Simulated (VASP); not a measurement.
# Al2As5 (F222) in VASP: single point with PBE

Aim: the single point of Al2As5 with PBE.

Program: VASP 6.6.1. These are calculated values, not measurements. Logs are shortened: lines on timing, memory, paths and dates and some standing lists are left out, and cuts for length are marked.

### Step 1. The cell of the first run

Symmetry: F222, No. 22, orthorhombic system. The conventional cell has a = 5.626 Å, b = 9.630 Å, c = 10.583 Å, α = 90.00°, β = 90.00°, γ = 90.00°. Al (site symmetry 222) has 6 As at 2.53 to 2.79 Å within 3.3 Å. Al (site symmetry 222) has 8 As at 2.59 to 2.81 Å within 3.4 Å. Within 3.4 Å of As (site symmetry 2) lie 3 Al at 2.59 to 2.79 Å and 3 As at 2.71 to 2.82 Å. As (site symmetry 2) has 3 Al at 2.53 to 2.79 Å and 4 As at 2.79 to 2.82 Å within 3.3 Å. As (site symmetry 222) has 6 As at 2.71 to 2.79 Å and 2 Al at 2.81 Å within 3.6 Å.

The cell was generated, and may not be a known phase.

### Step 2. Single point, PBE

File INCAR:

```
SYSTEM = Al2As5
PREC = Accurate
ENCUT = 500
EDIFF = 1E-6
ISMEAR = 0
SIGMA = 0.2
LREAL = .FALSE.
LASPH = .TRUE.
NELM = 120
ALGO = Normal
ISIF = 2
LWAVE = .FALSE.
LCHARG = .FALSE.
GGA = PE
NBANDS = 24
GGA_COMPAT = .FALSE.
```

File KPOINTS:

```
regular mesh
0
G
  4 4 4
  0 0 0
```

File POSCAR:

```
Al2As5
1.0
    0.0000000000      4.8150454575      5.2915009759
    2.8127957446      0.0000000000      5.2915009759
    2.8127957446      4.8150454575      0.0000000000
Al As
2 5
Direct
    0.0000000000      0.0000000000      0.0000000000
    0.7500000000      0.7500000000      0.7500000000
   -0.0057209430     -0.0057209430      0.5057209430
    0.5057209430      0.5057209430     -0.0057209430
    0.2388074212      0.2388074212      0.7611925788
    0.7611925788      0.7611925788      0.2388074212
    0.2500000000      0.2500000000      0.2500000000
```

Potentials or basis: VASP PAW PBE potentials, release 64 (Al, As).

Run with:

```console
> cat potpaw_PBE.64/Al/POTCAR potpaw_PBE.64/As/POTCAR > POTCAR
> mpirun -np 1 vasp_std > vasp.out
```

OUTCAR:

```text
SYSTEM = Al2As5
   PREC = Accurate
   ENCUT = 500
   EDIFF = 1E-6
   ISMEAR = 0
   LREAL = .FALSE.
   LASPH = .TRUE.
   NELM = 120
   ISIF = 2
   GGA = PE

 ion  position               nearest neighbor table
   1  0.000  0.000  0.000-   5 2.53   6 2.53   3 2.79   3 2.79   4 2.79   4 2.79
   2  0.750  0.750  0.750-   3 2.59   4 2.59   6 2.79   6 2.79   5 2.79   5 2.79   7 2.81   7 2.81

   3  0.994  0.994  0.506-   2 2.59   7 2.71   1 2.79   1 2.79   4 2.82   4 2.82
   4  0.506  0.506  0.994-   2 2.59   7 2.71   1 2.79   1 2.79   3 2.82   3 2.82
   5  0.239  0.239  0.761-   1 2.53   2 2.79   2 2.79   7 2.79   7 2.79   6 2.82   6 2.82
   6  0.761  0.761  0.239-   1 2.53   2 2.79   2 2.79   7 2.79   7 2.79   5 2.82   5 2.82
   7  0.250  0.250  0.250-   3 2.71   4 2.71   5 2.79   6 2.79   6 2.79   5 2.79   2 2.81   2 2.81

  LATTYP: Found a face centered orthorhombic cell.
 ALAT       =     5.6255914892
 B/A-ratio  =     1.7118361569
 C/A-ratio  =     1.8812247516

  Lattice vectors:

 A1 = (   0.0000000000,   4.8150454575,   5.2915009759)
 A2 = (   2.8127957446,   0.0000000000,   5.2915009759)
 A3 = (   2.8127957446,   4.8150454575,   0.0000000000)

Analysis of symmetry for initial positions (statically):
=====================================================================
 Subroutine PRICEL returns:
 Original cell was already a primitive cell.

 Routine SETGRP: Setting up the symmetry group for a
 face centered orthorhombic supercell.

 Subroutine GETGRP returns: Found  4 space group operations
 (whereof  4 operations were pure point group operations)
 out of a pool of  8 trial point group operations.

The static configuration has the point symmetry D_2 .

Analysis of symmetry for dynamics (positions and initial velocities):
=====================================================================
 Subroutine PRICEL returns:
 Original cell was already a primitive cell.

 Routine SETGRP: Setting up the symmetry group for a
 face centered orthorhombic supercell.

 Subroutine GETGRP returns: Found  4 space group operations
 (whereof  4 operations were pure point group operations)
 out of a pool of  8 trial point group operations.

The dynamic configuration has the point symmetry D_2 .

 Subroutine INISYM returns: Found  4 space group operations
 (whereof  4 operations are pure point group operations),
 and found     1 'primitive' translations
[... 99 lines left out ...]
   LREAL  =      F    real-space projection
   EDIFFG = 0.1E-04   stopping-criterion for IOM
   NSW    =      0    number of steps for IOM
   IBRION =     -1    ionic relax: 0-MD 1-quasi-New 2-CG
   NFREE  =      0    steps in history (QN), initial steepest desc. (CG)
   ISIF   =      2    stress and relaxation
   ISYM   =      2    0-nonsym 1-usesym 2-fastsym
   POTIM  = 0.5000    time-step for ionic-motion
   TEBEG  =    0.0;   TEEND  =   0.0 temperature during run
   PSTRESS=    0.0 pullay stress
   NELECT =      31.0000    total number of electrons
   NUPDOWN=      -1.0000    fix difference up-down
   EMIN   =  10.00;   EMAX   =-10.00  energy-range for DOS
   EFERMI =   0.00;   METHOD = LEGACY
   ISMEAR =     0;   SIGMA  =   0.20  broadening in eV -4-tet -1-fermi 0-gaus
   EFERMI_NEDOS =   21; number of points for ismear=-14 and -15
   IALGO  =     38    algorithm
   IMIX   =      4    mixing-type and parameters
     AMIX     =   0.40;   BMIX     =  1.00
     AMIX_MAG =   1.60;   BMIX_MAG =  1.00
  volume/ion in A,a.u.               =      20.48       138.18
  Fermi-wavevector in a.u.,A,eV,Ry     =   0.982682  1.856999 13.138650  0.965663
  Thomas-Fermi vector in A             =   2.113783
   LORBIT       =      0    0 simple, 1 ext, 2 COOP (PROOUT), +10 PAW based schemes
   GGA     = PE    functional components
   LHFCALC =     F    Hartree Fock is set to
   AEXX    =    0.0000 exact exchange contribution
   IVDW    =     0    specifies the selected vdW correction
   LEPSILON=     F    determine dielectric tensor
   LRPA    =     F    only Hartree local field effects (RPA)
 non-spin polarized calculation
 Gauss-broadening in eV      SIGMA  =   0.20
  energy-cutoff  :      500.00
  volume of cell :      143.33
 maximum number of plane-waves:      3666
 NGX is ok and might be reduce to    54

 number of electron      31.0000000 magnetization

 Free energy of the ion-electron system (eV)
  ---------------------------------------------------
  ext. energy  EPLUGINS =         0.00000000
  ---------------------------------------------------
  free energy    TOTEN  =       -30.20345550 eV

  energy without entropy =      -30.13056418  energy(sigma->0) =      -30.16700984

 E-fermi :   5.2293     XC(G=0):  -9.9264

 val. band max:        5.1951301210   @ k =   0.5000   0.0000   0.5000
 cond. band min:       5.2697666029   @ k =   0.0000   0.2500   0.2500
 fundamental gap:      0.0746364819
 Fermi energy:         5.2292989379

 k-point     1 :       0.0000    0.0000    0.0000
  band No.  band energies     occupation
      1      -8.6323      2.00000
      2      -5.7229      2.00000
      3      -3.9374      2.00000
      4      -3.9152      2.00000
      5      -3.7097      2.00000
      6      -0.6456      2.00000
[... 475 lines left out ...]
     23       9.2595      0.00000
     24       9.6173      0.00000

------------------------ aborting loop because EDIFF is reached ----------------------------------------

  FORCE on cell =-STRESS in cart. coord.  units (eV):
  Direction    XX          YY          ZZ          XY          YZ          ZX
  --------------------------------------------------------------------------------------
  -------------------------------------------------------------------------------------
  Total        0.1500397      0.1234835      0.1159273      0.0000000      0.0000000      0.0000000
  in kB        1.6771399      1.3802951      1.2958321      0.0000000      0.0000000      0.0000000
  external PRESSURE =       1.4510890 kB  Pullay stress =       0.0000000 kB

 VOLUME and BASIS-vectors are now :
 -----------------------------------------------------------------------------
  energy-cutoff  :      500.00
  volume of cell :      143.33
      direct lattice vectors                 reciprocal lattice vectors
     0.000000000  4.815045458  5.291500976    -0.177759086  0.103841180  0.094491148
     2.812795745  0.000000000  5.291500976     0.177759086 -0.103841180  0.094491148
     2.812795745  4.815045458  0.000000000     0.177759086  0.103841180 -0.094491148

 POSITION                                       TOTAL-FORCE (eV/Angst)
 -----------------------------------------------------------------------------------
      0.00000      0.00000      0.00000        -0.000000     -0.000000      0.000000
      4.21919      7.22257      7.93725        -0.000000      0.000000      0.000000
      4.21919      7.22257     10.52246         0.000000      0.000000      0.001260
      4.21919      7.22257      5.35205         0.000000      0.000000     -0.001260
      2.81280      4.81505      2.52730         0.000000      0.000000     -0.001578
      2.81280      4.81505      8.05570         0.000000      0.000000      0.001578
      1.40640      2.40752      2.64575         0.000000      0.000000      0.000000
 -----------------------------------------------------------------------------------
    total drift:                               -0.000000     -0.000000     -0.000000

  FREE ENERGIE OF THE ION-ELECTRON SYSTEM (eV)
  ---------------------------------------------------
  free  energy   TOTEN  =       -30.2034555044 eV

  energy  without entropy=      -30.1305641799  energy(sigma->0) =      -30.16700984
```

stdout:

```text
POSCAR found type information on POSCAR AlAs
 POSCAR found :  2 types and       7 ions
 scaLAPACK will be used
 LDA part: xc-table for (Slater+PW92), standard interpolation
 POSCAR, INCAR and KPOINTS ok, starting setup
 FFT: planning ... GRIDC
 FFT: planning ... GRID_SOFT
 FFT: planning ... GRID
 WAVECAR not read
 entering main loop
```

Run time: 92 s. Hardware: 1 thread of Intel Xeon 8481C, shared host; peak memory 0.33 GiB.

What came out:

| Item | Value |
| --- | --- |
| Free energy | -30.2035 eV |
| Pressure | 0.1 GPa |
| Band gap on the k mesh | zero (an odd number of electrons rules out a gap without spin polarisation) |

Levels at points of the mesh, in eV from the Fermi level:
| k point | band 14 | band 15 | band 16 | band 17 | band 18 | band 19 |
| --- | --- | --- | --- | --- | --- | --- |
| (0.00, 0.00, 0.00) | -1.60 | -1.41 | 1.51 | 2.84 | 2.96 | 3.03 |
| (0.50, 0.00, 0.00) | -0.93 | -0.47 | -0.21 | 0.21 | 0.33 | 1.92 |
| (0.50, 0.50, 0.00) | -1.32 | -0.80 | -0.23 | 0.91 | 2.95 | 3.12 |
| (0.50, 0.00, 0.50) | -0.90 | -0.10 | -0.03 | 0.64 | 2.02 | 2.78 |
| (0.00, 0.50, 0.50) | -1.13 | -0.70 | 0.09 | 0.58 | 0.95 | 2.92 |

Caveat: an odd number of electrons without spin polarisation forces a metal; a magnetic or distorted state may lie lower.

The gap in the log of VASP goes by the Fermi energy; the results here count the filled bands.